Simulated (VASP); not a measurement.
# Ti (Im-3m) in VASP: a series of runs

Runs on Ti. Level: LDA. Tasks: relaxation of cell and atoms.

Everything below comes from runs of VASP 6.6.1. Logs are shortened: lines on timing, memory, paths and dates and some standing lists are left out, and cuts for length are marked.

## Step 1: The cell of the first run

It takes space group Im-3m (No. 229, cubic). The conventional cell has a = 3.168 Å, b = 3.168 Å, c = 3.168 Å, α = 90.00°, β = 90.00°, γ = 90.00°. Within 3.6 Å of Ti (site symmetry m-3m) lie 14 Ti at 2.74 to 3.17 Å.

This isn't the form of Ti at room conditions, which is hcp.

## Step 2: Relaxation of cell and atoms, LDA

INCAR reads:

```
  PREC = Accurate
  ENCUT = 500
  EDIFF = 1E-7
  ISMEAR = -1
  SIGMA = 0.1
  LREAL = F
  LASPH = T
  NELM = 120
  ALGO = Normal
  ISIF = 3
  LWAVE = F
  LCHARG = F
  IBRION = 2
  NSW = 100
  EDIFFG = -0.005
  GGA_COMPAT = F
  NELMIN = 4
```

KPOINTS reads:

```
Automatic mesh
0
Gamma
  18 18 18
```

POSCAR reads:

```
Ti
1.0
   -1.5838836970      1.5838836970      1.5838836970
    1.5838836970     -1.5838836970      1.5838836970
    1.5838836970      1.5838836970     -1.5838836970
Ti
1
Direct
    0.0000000000      0.0000000000      0.0000000000
```

Potentials or basis: VASP PAW LDA potentials, release 64 (Ti_sv).

On the command line:

```sh
$ cat potpaw_LDA.64/Ti_sv/POTCAR > POTCAR
$ mpirun -np 1 vasp_std > vasp.out
```

OUTCAR:

```text
PREC = Accurate
   ENCUT = 500
   EDIFF = 1E-7
   ISMEAR = -1
   LREAL = F
   LASPH = T
   NELM = 120
   ISIF = 3
   IBRION = 2
   NSW = 100
   EDIFFG = -0.005
   NELMIN = 4

 ion  position               nearest neighbor table
   1  0.000  0.000  0.000-

  LATTYP: Found a body centered cubic cell.
 ALAT       =     3.1677673940

  Lattice vectors:

 A1 = (  -1.5838836970,   1.5838836970,   1.5838836970)
 A2 = (   1.5838836970,  -1.5838836970,   1.5838836970)
 A3 = (   1.5838836970,   1.5838836970,  -1.5838836970)

Analysis of symmetry for initial positions (statically):
=====================================================================
 Subroutine PRICEL returns:
 Original cell was already a primitive cell.

 Routine SETGRP: Setting up the symmetry group for a
 body centered cubic supercell.

 Subroutine GETGRP returns: Found 48 space group operations
 (whereof 48 operations were pure point group operations)
 out of a pool of 48 trial point group operations.

The static configuration has the point symmetry O_h .

Analysis of symmetry for dynamics (positions and initial velocities):
=====================================================================
 Subroutine PRICEL returns:
 Original cell was already a primitive cell.

 Routine SETGRP: Setting up the symmetry group for a
 body centered cubic supercell.

 Subroutine GETGRP returns: Found 48 space group operations
 (whereof 48 operations were pure point group operations)
 out of a pool of 48 trial point group operations.

The dynamic configuration has the point symmetry O_h .

 Subroutine INISYM returns: Found 48 space group operations
 (whereof 48 operations are pure point group operations),
 and found     1 'primitive' translations

----------------------------------------------------------------------------------------

                                     Primitive cell

  volume of cell :      15.8939

  direct lattice vectors                    reciprocal lattice vectors
    -1.583883697  1.583883697  1.583883697     0.000000000  0.315679744  0.315679744
     1.583883697 -1.583883697  1.583883697     0.315679744  0.000000000  0.315679744
     1.583883697  1.583883697 -1.583883697     0.315679744  0.315679744  0.000000000

  length of vectors
     2.743367036  2.743367036  2.743367036     0.446438575  0.446438575  0.446438575

  position of ions in fractional coordinates (direct lattice)
     0.000000000  0.000000000  0.000000000

  ion indices of the primitive-cell ions
   primitive index   ion index
                 1           1

----------------------------------------------------------------------------------------

 KPOINTS: Automatic mesh

Automatic generation of k-mesh.
 Grid dimensions read from file:
 generate k-points for:   18   18   18

 Generating k-lattice:

  Cartesian coordinates                     Fractional coordinates (reciprocal lattice)
     0.000000000  0.017537764  0.017537764     0.055555556  0.000000000  0.000000000
     0.017537764  0.000000000  0.017537764     0.000000000  0.055555556  0.000000000
     0.017537764  0.017537764  0.000000000     0.000000000  0.000000000  0.055555556

  Length of vectors
     0.024802143  0.024802143  0.024802143

  Shift w.r.t. Gamma in fractional coordinates (k-lattice)
     0.000000000  0.000000000  0.000000000

 Subroutine IBZKPT returns following result:
 ===========================================

 Found    195 irreducible k-points:

[... 46 lines left out ...]
   LREAL  =      F    real-space projection
   EDIFFG = -.5E-02   stopping-criterion for IOM
   NSW    =    100    number of steps for IOM
   IBRION =      2    ionic relax: 0-MD 1-quasi-New 2-CG
   NFREE  =      1    steps in history (QN), initial steepest desc. (CG)
   ISIF   =      3    stress and relaxation
   ISYM   =      2    0-nonsym 1-usesym 2-fastsym
   POTIM  = 0.5000    time-step for ionic-motion
   TEBEG  =    0.0;   TEEND  =   0.0 temperature during run
   PSTRESS=    0.0 pullay stress
   NELECT =      12.0000    total number of electrons
   NUPDOWN=      -1.0000    fix difference up-down
   EMIN   =  10.00;   EMAX   =-10.00  energy-range for DOS
   EFERMI =   0.00;   METHOD = LEGACY
   ISMEAR =    -1;   SIGMA  =   0.10  broadening in eV -4-tet -1-fermi 0-gaus
   EFERMI_NEDOS =   21; number of points for ismear=-14 and -15
   IALGO  =     38    algorithm
   IMIX   =      4    mixing-type and parameters
     AMIX     =   0.40;   BMIX     =  1.00
     AMIX_MAG =   1.60;   BMIX_MAG =  1.00
  volume/ion in A,a.u.               =      15.89       107.26
  Fermi-wavevector in a.u.,A,eV,Ry     =   1.490706  2.817026 30.234921  2.222204
  Thomas-Fermi vector in A             =   2.603454
   LORBIT       =      0    0 simple, 1 ext, 2 COOP (PROOUT), +10 PAW based schemes
   GGA     = CA    functional components
   LHFCALC =     F    Hartree Fock is set to
   AEXX    =    0.0000 exact exchange contribution
   IVDW    =     0    specifies the selected vdW correction
   LEPSILON=     F    determine dielectric tensor
   LRPA    =     F    only Hartree local field effects (RPA)
 conjugate gradient relaxation of ions
 non-spin polarized calculation
  energy-cutoff  :      500.00
  volume of cell :       15.89
 maximum number of plane-waves:       418
   NGX =  9   NGY =  9   NGZ =  9

--------------------------------------- Ionic step        1  -------------------------------------------

 number of electron      11.9999999 magnetization

 Free energy of the ion-electron system (eV)
  ---------------------------------------------------
  ext. energy  EPLUGINS =         0.00000000
  ---------------------------------------------------
  free energy    TOTEN  =        -8.49473340 eV

  energy without entropy =       -8.42689489  energy(sigma->0) =       -8.46081415

------------------------ aborting loop because EDIFF is reached ----------------------------------------

  FORCE on cell =-STRESS in cart. coord.  units (eV):
  Direction    XX          YY          ZZ          XY          YZ          ZX
  --------------------------------------------------------------------------------------
  -------------------------------------------------------------------------------------
  Total       -0.0052055     -0.0052055     -0.0052055     -0.0000000      0.0000000      0.0000000
  in kB       -0.5247380     -0.5247380     -0.5247380     -0.0000000      0.0000000      0.0000000
  external PRESSURE =      -0.5247380 kB  Pullay stress =       0.0000000 kB

 VOLUME and BASIS-vectors are now :
 -----------------------------------------------------------------------------
  energy-cutoff  :      500.00
  volume of cell :       15.89
      direct lattice vectors                 reciprocal lattice vectors
    -1.583883697  1.583883697  1.583883697     0.000000000  0.315679744  0.315679744
     1.583883697 -1.583883697  1.583883697     0.315679744  0.000000000  0.315679744
     1.583883697  1.583883697 -1.583883697     0.315679744  0.315679744  0.000000000

 POSITION                                       TOTAL-FORCE (eV/Angst)
 -----------------------------------------------------------------------------------
      0.00000      0.00000      0.00000        -0.000000      0.000000      0.000000
 -----------------------------------------------------------------------------------
    total drift:                                0.000000     -0.000000      0.000000

  FREE ENERGIE OF THE ION-ELECTRON SYSTEM (eV)
  ---------------------------------------------------
  free  energy   TOTEN  =        -8.4947334010 eV

  energy  without entropy=       -8.4268948919  energy(sigma->0) =       -8.46081415

--------------------------------------- Ionic step        2  -------------------------------------------

 number of electron      11.9999998 magnetization

 Free energy of the ion-electron system (eV)
  ---------------------------------------------------
  ext. energy  EPLUGINS =         0.00000000
  ---------------------------------------------------
  free energy    TOTEN  =        -8.49473564 eV

  energy without entropy =       -8.42697091  energy(sigma->0) =       -8.46085328

 E-fermi :   8.8035     XC(G=0): -12.2140

 val. band max:        8.8019342037   @ k =  -0.2778   0.3333   0.1111
 cond. band min:       8.8053507402   @ k =  -0.4444   0.5000   0.1111
 fundamental gap:      0.0034165365
 Fermi energy:         8.8035372436

 k-point     1 :       0.0000    0.0000    0.0000
  band No.  band energies     occupation
      1     -46.8639      2.00000
      2     -22.9635      2.00000
      3     -22.9635      2.00000
      4     -22.9635      2.00000
      5       2.7625      2.00000
      6       9.8313      0.00007
      7       9.8313      0.00007
      8       9.8313      0.00007
      9      11.8124      0.00000
     10      11.8124      0.00000
[... 287 lines left out ...]
 k-point    24 :       0.3889    0.1111    0.0000
  band No.  band energies     occupation
      1     -46.6652      2.00000
      2     -23.8282      2.00000
      3     -23.2745      2.00000
      4     -23.0103      2.00000
      5       6.4035      2.00000
      6       8.3389      1.98098
      7       9.5845      0.00081
      8      11.7360      0.00000
      9      12.3641      0.00000
     10      13.9562      0.00000

 [... further k-points ...]

------------------------ aborting loop because EDIFF is reached ----------------------------------------

  FORCE on cell =-STRESS in cart. coord.  units (eV):
  Direction    XX          YY          ZZ          XY          YZ          ZX
  --------------------------------------------------------------------------------------
  -------------------------------------------------------------------------------------
  Total        0.0004297      0.0004297      0.0004297      0.0000000     -0.0000000      0.0000000
  in kB        0.0433497      0.0433497      0.0433497      0.0000000     -0.0000000      0.0000000
  external PRESSURE =       0.0433497 kB  Pullay stress =       0.0000000 kB

 VOLUME and BASIS-vectors are now :
 -----------------------------------------------------------------------------
  energy-cutoff  :      500.00
  volume of cell :       15.88
      direct lattice vectors                 reciprocal lattice vectors
    -1.583485941  1.583485941  1.583485941     0.000000000  0.315759040  0.315759040
     1.583485941 -1.583485941  1.583485941     0.315759040  0.000000000  0.315759040
     1.583485941  1.583485941 -1.583485941     0.315759040  0.315759040  0.000000000

 POSITION                                       TOTAL-FORCE (eV/Angst)
 -----------------------------------------------------------------------------------
      1.58349     -1.58349      1.58349        -0.000000      0.000000     -0.000000
 -----------------------------------------------------------------------------------
    total drift:                                0.000000     -0.000000      0.000000

  FREE ENERGIE OF THE ION-ELECTRON SYSTEM (eV)
  ---------------------------------------------------
  free  energy   TOTEN  =        -8.4947356415 eV

  energy  without entropy=       -8.4269709110  energy(sigma->0) =       -8.46085328

 reached required accuracy - stopping structural energy minimisation
```

It took 60 s on 1 thread of Intel Xeon 8481C, shared host; peak memory 0.14 GiB.

Results:

```
Free energy                           : -8.4947 eV
Relaxed volume                        : 15.88 Å³/atom
Relaxed cell                          : a = 2.743 Å, b = 2.743 Å, c = 2.743 Å, α = 109.47°, β = 109.47°, γ = 109.47°
Space group after relaxing (to 0.1 Å) : Im-3m (No. 229)
Energy gained by relaxing             : 0.0 meV/atom
Ionic steps                           : 2
Pressure after relaxing               : 0.0 GPa
Band gap on the k mesh                : zero (bands 6 and 7 overlap by 1.63 eV)
```

Final structure:
```yaml
crystal:
  lattice:
    - [-1.58349, 1.58349, 1.58349]
    - [1.58349, -1.58349, 1.58349]
    - [1.58349, 1.58349, -1.58349]
  atoms:
    - { symbol: Ti, position: [0.00000, 0.00000, 0.00000] }
```

Levels at points of the mesh, in eV from the Fermi level:
| k point | band 4 | band 5 | band 6 | band 7 | band 8 | band 9 |
| --- | --- | --- | --- | --- | --- | --- |
| (0.00, 0.00, 0.00) | -31.77 | -6.04 | 1.03 | 1.03 | 1.03 | 3.01 |
| (0.50, 0.00, 0.00) | -31.78 | -2.67 | -0.53 | 1.55 | 3.01 | 3.40 |
| (0.50, 0.50, 0.50) | -32.39 | -2.42 | -2.42 | 4.37 | 4.37 | 4.37 |

## Step 3: Relaxation of cell and atoms, LDA

This run uses another cell than the first one, of 17.68 Å³/atom.

INCAR reads:

```
SYSTEM = Ti
PREC = Accurate ; ENCUT = 500
EDIFF = 1E-7 ; ISMEAR = 0
SIGMA = 0.1 ; LREAL = .FALSE.
LASPH = .TRUE. ; NELM = 120
ALGO = Normal ; ISIF = 3
LWAVE = .FALSE. ; LCHARG = .FALSE.
IBRION = 2 ; NSW = 100
EDIFFG = -0.05 ; GGA_COMPAT = .FALSE.
NELMIN = 4
```

KPOINTS reads:

```
Automatic mesh
0
G
  8 8 8
  0 0 0
```

POSCAR reads:

```
Ti
1.0
   -1.6410000000      1.6410000000      1.6410000000
    1.6410000000     -1.6410000000      1.6410000000
    1.6410000000      1.6410000000     -1.6410000000
Ti
1
Direct
    0.0000000000      0.0000000000      0.0000000000
```

Potentials or basis: VASP PAW LDA potentials, release 64 (Ti_sv).

On the command line:

```sh
$ cat potpaw_LDA.64/Ti_sv/POTCAR > POTCAR
$ mpirun -np 1 vasp_std > vasp.out
```

It took 10 s on 1 thread of Intel Xeon (Emerald Rapids), shared host; peak memory 0.14 GiB.

It converged, with:

```yaml
Free_energy: -8.4683 eV
Relaxed_volume: 15.89 Å³/atom
Relaxed_cell: a = 2.743 Å, b = 2.743 Å, c = 2.743 Å, α = 109.47°, β = 109.47°, γ = 109.47°
Space_group_after_relaxing_to_0.1_Å: Im-3m (No. 229)
Energy_gained_by_relaxing: 66.8 meV/atom
Ionic_steps: 3
Pressure_after_relaxing: -0.1 GPa
Band_gap_on_the_k_mesh: zero (bands 6 and 7 overlap by 1.65 eV)
```

The path:
```tsv
step	energy change (eV)	largest force (eV/Å)	pressure (GPa)	volume (Å³)
1	0.0000	0.0000	-11.01	17.68
2	-0.0326	0.0000	10.27	14.75
3	-0.0668	0.0000	-0.09	15.89
```

Final structure:
```
Ti
1.0
    -1.58367    1.58367    1.58367
     1.58367   -1.58367    1.58367
     1.58367    1.58367   -1.58367
Ti
1
Direct
  0.00000 0.00000 0.00000
```

Levels at points of the mesh, in eV from the Fermi level:
```
           k point  band 3  band 4  band 5  band 6  band 7  band 8  band 9  band 10
(0.00, 0.00, 0.00)  -31.77  -31.77   -6.03    1.03    1.03    1.03    3.01     3.01
(0.50, 0.00, 0.00)  -32.05  -31.78   -2.66   -0.52    1.56    3.01    3.40     4.77
(0.50, 0.50, 0.50)  -32.39  -32.39   -2.41   -2.41    4.37    4.37    4.37     9.17
```

The gap in the log of VASP goes by the Fermi energy; the results here count the filled bands.